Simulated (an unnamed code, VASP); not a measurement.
MnS: VASP beside the unnamed code

INCAR

```
PREC = Accurate
ENCUT = 520
EDIFF = 1E-6
ISMEAR = 0
SIGMA = 0.05
LREAL = F
LASPH = T
NELM = 150
ALGO = Normal
ISIF = 2
LWAVE = F
LCHARG = F
ISPIN = 2
MAGMOM = 5 -5 0 0
LORBIT = 11
LMAXMIX = 4
LDAU = T
LDAUTYPE = 2
LDAUL = 2 -1
LDAUU = 3.9 0
LDAUJ = 0 0
LDAUPRINT = 1
GGA = PE
NBANDS = 31
```

The input KPOINTS:

```
Automatic mesh
0
Gamma
  6 6 4
```

The input POSCAR:

```
MnS
1.0
    0.0000000000      2.6543122982     -2.6543122982
    0.0000000000      2.6543122982      2.6543122982
    5.3086245964      0.0000000000      0.0000000000
Mn S
2 2
Direct
    0.0000000000      0.0000000000      0.0000000000
    0.5000000000      0.5000000000      0.5000000000
    0.0000000000      1.0000000000      0.5000000000
    0.5000000000      1.5000000000      1.0000000000
```

Input for the unnamed code:

```yaml
crystal:
  lattice:
    - [0.0, 2.6543122982, -2.6543122982]
    - [0.0, 2.6543122982, 2.6543122982]
    - [5.3086245964, 0.0, 0.0]
  atoms:
    - { symbol: Mn, position: [0.0, 0.0, 0.0], spin: 5.0 }
    - { symbol: S, position: [0.0, 1.0, 0.5] }
    - { symbol: Mn, position: [0.5, 0.5, 0.5], spin: -5.0 }
    - { symbol: S, position: [0.5, 1.5, 1.0] }
basis:
  ecutwfc: 420
  ecutrho_ratio: 4
kpoints:
  mp_grid: { grid: [6, 6, 4] }
hamiltonian:
  xc: pbe
  hubbard: { sites: [{ species: Mn, l: d, u_eff: 3.9 }] }
scf:
  occupations: { method: gaussian, width: 0.05 }
  lower_state_search: "off"
output:
  forces: true
  stress: true
  eigenvalues: true
  populations: true
  hubbard: { sites: [{ species: Mn, l: d }] }
magnetization:
  spin_polarized: true
checkpoint:
  read: start.run
  write: ck
  compress: false
  write_wavefunctions: false
  write_every: 100000
```

Alike in both runs: task single point; functional PBE; k mesh 6 × 6 × 4; occupations gaussian, width 0.05 eV; collinear spin; Hubbard terms Mn d U = 3.9 eV.

|  | VASP | unnamed code |
| --- | --- | --- |
| version | VASP 6.6.1 | unnamed code |
| potentials or method | VASP PAW PBE potentials, release 64 (Mn_pv, S) | scalar-relativistic, plane waves, PAW |
| plane-wave cutoff (eV) | 520 | 420 |
| valence electrons in the cell | 38 | 42 |

The unnamed code gave:

* gap on the k mesh at the Fermi level (eV): 0.89
* least direct gap on the mesh (eV): 2.41
* pressure (GPa): -0.5
* net moment per atom (μB): 0.00
* size of the moment on the site where the two differ most (μB): 4.53

Question: What did VASP give for the same quantities?

Answer: gap on the k mesh at the Fermi level (eV): 1.04; least direct gap on the mesh (eV): 2.51; pressure (GPa): -1.1; net moment per atom (μB): 0.00; size of the moment on the site where the two differ most (μB): 4.59.

Site moments also hang on the region over which each program counts them. The programs project onto different local orbitals, so the same U acts differently, and such runs can settle in different states. VASP's potentials hold 38 valence electrons a cell and the unnamed code's 42, so a difference there can come from the potentials and not from the codes. The unnamed code's warnings: stability check not made.

How long it took:

- unnamed code: 4.3 s of wall time on 2 threads of an Arm Neoverse V1, started by `dft run input.yaml --threads 2 --pin off --max-ram 5120MiB --backend cpu --events-out ev --progress --plain --runs-dir out`.

Each time is that of a single run on a host shared with other jobs, which can slow it. A time includes anything else that the run computed. The unnamed code was a development build. These times show the scale of the cost.
